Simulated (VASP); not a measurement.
Au: single point with PBEsol

Au:

```xyz
2
Lattice="2.8130 0.0000 0.0000 -1.4065 2.4361 0.0000 0.0000 0.0000 4.8068" Properties=species:S:1:pos:R:3 pbc="T T T"
Au    0.0000    1.6241    3.6051
Au    1.4065    0.8120    1.2017
```

This cell differs from its parent crystal: strain -0.030 along x and y, -0.015 along z.

```json
{"Program": "VASP 6.6.1", "Task": "single point", "Functional": "PBEsol", "Potentials or basis": "VASP PAW PBE potentials, release 64 (Au)", "Cutoff": "520 eV", "k mesh": "18 × 18 × 10", "Occupations": "gaussian, width 0.15 eV", "Spin": "no spin polarisation"}
```

* Pressure: 6.2 GPa
* Band gap on the k mesh: zero (bands 11 and 12 overlap by 7.20 eV)

Stress tensor (GPa, compression positive):
```
6.94 0.00 0.00
0.00 6.94 0.00
0.00 0.00 4.75
```

Levels at points of the mesh, in eV from the Fermi level:
```csv
k point,band 7,band 8,band 9,band 10,band 11,band 12,band 13,band 14,band 15,band 16
"(0.00, 0.00, 0.00)",-4.46,-3.58,-3.58,-2.21,-2.21,-1.50,2.62,14.63,15.40,16.78
"(0.50, 0.00, 0.00)",-3.86,-2.01,-1.81,-1.63,0.41,1.74,5.72,7.28,7.52,10.62
"(0.00, 0.00, 0.50)",-4.79,-4.79,-2.69,-2.69,-2.69,-2.69,10.44,10.44,14.96,14.96
"(0.50, 0.00, 0.50)",-2.51,-2.51,-1.70,-1.70,0.35,0.35,4.21,4.21,13.09,13.09
```

It took 90 s on 1 thread of AMD EPYC 7R13 Processor (Zen 3) (shared host), peak memory 0.2 GiB.

Caveat: the cell differs from its parent crystal (strain -0.030 along x and y, -0.015 along z); the cell stands under pressure; the PAW data sets were made with another functional, which shifts forces and pressure a little; spin-orbit coupling is left out, which moves the levels of the heavy elements.
